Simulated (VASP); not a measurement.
B:

```
B
1.0
    -1.68000    1.68000    1.68000
     1.68000   -1.68000    1.68000
     1.68000    1.68000   -1.68000
B
3
Direct
  0.50000 0.00000 0.50000
  0.50000 0.50000 0.00000
  0.00000 0.50000 0.50000
```

The cell was generated, and may not be a known phase.

| Item | Value |
| --- | --- |
| Program | VASP 6.6.1 |
| Task | relaxation of cell and atoms |
| Functional | PBE |
| Potentials or basis | VASP PAW PBE potentials, release 64 (B) |
| Cutoff | 500 eV |
| k mesh | 8 × 8 × 8 |
| Occupations | gaussian, width 0.1 eV |
| Spin | no spin polarisation |

At the start: pressure 51.4 GPa; volume 6.32 Å³/atom.

Q: Where does the relaxation end?

A: Over 3 steps the energy falls by 175.3 meV/atom and the volume is 7.57 Å³/atom (+19.8 %); space group Im-3m (No. 229, to 0.1 Å) before and after.

The path:
```tsv
step	energy change (eV)	largest force (eV/Å)	pressure (GPa)	volume (Å³)
1	0.0000	0.0000	51.37	18.97
2	-0.3882	0.0000	-17.26	25.09
3	-0.5260	0.0000	0.01	22.72
```

Final structure:
```
B
1.0
    -1.78421    1.78421    1.78421
     1.78421   -1.78421    1.78421
     1.78421    1.78421   -1.78421
B
3
Direct
  0.50000 0.00000 0.50000
  0.50000 0.50000 0.00000
  0.00000 0.50000 0.50000
```

Caveat: the volume moved by over 15 % at a fixed basis, so the end points are rough; an odd number of electrons without spin polarisation forces a metal; a magnetic or distorted state may lie lower.

The PBE cell relaxation behind this (3 atoms in its input) took 9.3 s (wall time) on one MPI rank of Intel Xeon 8481C. The command was `mpirun -np 1 vasp_std > vasp.out`. The host was shared with other jobs.
